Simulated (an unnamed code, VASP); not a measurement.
## Sr: VASP beside the unnamed code

```
Sr
1.0
     3.31303    0.00000    0.00000
    -1.65652    2.86917    0.00000
     0.00000    0.00000   10.82444
Sr
4
Direct
  0.00000 0.00000 0.00000
  0.33333 0.66667 0.25000
  0.00000 0.00000 0.50000
  0.66667 0.33333 0.75000
```

Alike in both runs: task relaxation of cell and atoms; functional r2SCAN; k mesh 6 × 6 × 2; occupations gaussian, width 0.1 eV; no spin polarisation.

```csv
,VASP,unnamed code
version,VASP 6.6.1,unnamed code
potentials or method,"VASP PAW PBE potentials, release 64 (Sr_sv)","scalar-relativistic, plane waves, PAW"
plane-wave cutoff (eV),600,500
valence electrons in the cell,40,40
```

The unnamed code gave:

- gap on the k mesh at the Fermi level, each at its own relaxed structure (eV): none
- relaxed volume (Å³/atom): 56.30
- relaxed length of the cell vector where the two differ most in proportion (Å): 4.271

Estimate VASP's values.

gap on the k mesh at the Fermi level, each at its own relaxed structure (eV): none; relaxed volume (Å³/atom): 57.23; relaxed length of the cell vector where the two differ most in proportion (Å): 4.311.

VASP's potentials were made for PBE, not for r2SCAN. A gap of «none» marks a metal or a gap that the smearing closes.

The k mesh is coarse, so the values compare programs but aren't converged. Noted on VASP's run: the volume moved by over 15 %.

Run times:

|  | VASP | unnamed code |
| --- | --- | --- |
| wall time | not given | 115 s |
| run on | 1 core | 1 thread |
| processor | AMD EPYC 7571 | Intel Xeon at 2.5 GHz (Skylake/Cascade Lake) |
| launch command | `mpirun -np 1 vasp_std > vasp.out` | `dft run input.yaml --threads 1 --pin off --max-ram 2560MiB --backend cpu --events-out ev --progress --plain --runs-dir out` |

Each time is that of a single run on a host shared with other jobs, which can slow it. The unnamed code's time covers its whole relaxation, of 9 steps. The unnamed code was a development build. These times show the scale of the cost.
